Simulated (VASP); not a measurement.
Here is a VASP 6.6.1 calculation.

INCAR

```
SYSTEM = Na
PREC = Accurate
ENCUT = 520
EDIFF = 1E-8
ISMEAR = -1
SIGMA = 0.05
LREAL = .False.
LASPH = .True.
NELM = 60
ALGO = Normal
ISIF = 2
LWAVE = .False.
LCHARG = .False.
GGA = PE
LEFG = .True.
NBANDS = 10
```

Contents of KPOINTS:

```
regular mesh
0
Gamma
  12 12 12
  0 0 0
```

POSCAR

```
Na
1.0
   -2.1810250000      2.1810250000      2.1175000000
    2.1810250000     -2.1810250000      2.1175000000
    2.1810250000      2.1810250000     -2.1175000000
Na
1
Direct
    0.0000000000      0.0000000000      0.0000000000
```

Potentials or basis: VASP PAW PBE potentials, release 64 (Na_pv).

Run with:

```console
$ cat potpaw_PBE.64/Na_pv/POTCAR > POTCAR
$ mpirun -np 1 vasp_std > vasp.out
```

Predict the pressure.

-0.6 GPa.

Predict the band gap on the k mesh.

zero (an odd number of electrons rules out a gap without spin polarisation).

Stress tensor (GPa, compression positive):
```
-0.54  0.00  0.00
 0.00 -0.54  0.00
 0.00  0.00 -0.63
```

Caveat: the cell differs from its parent crystal (equal xx and yy strain of +3 %); without QUAD_EFG the Cq values of the log hold for a quadrupole moment of 1 mb, not for the nuclei.

The VASP run behind this took 37 s of wall time on one MPI rank of Intel Xeon Platinum 8488C (Sapphire Rapids). The host was shared with other jobs.
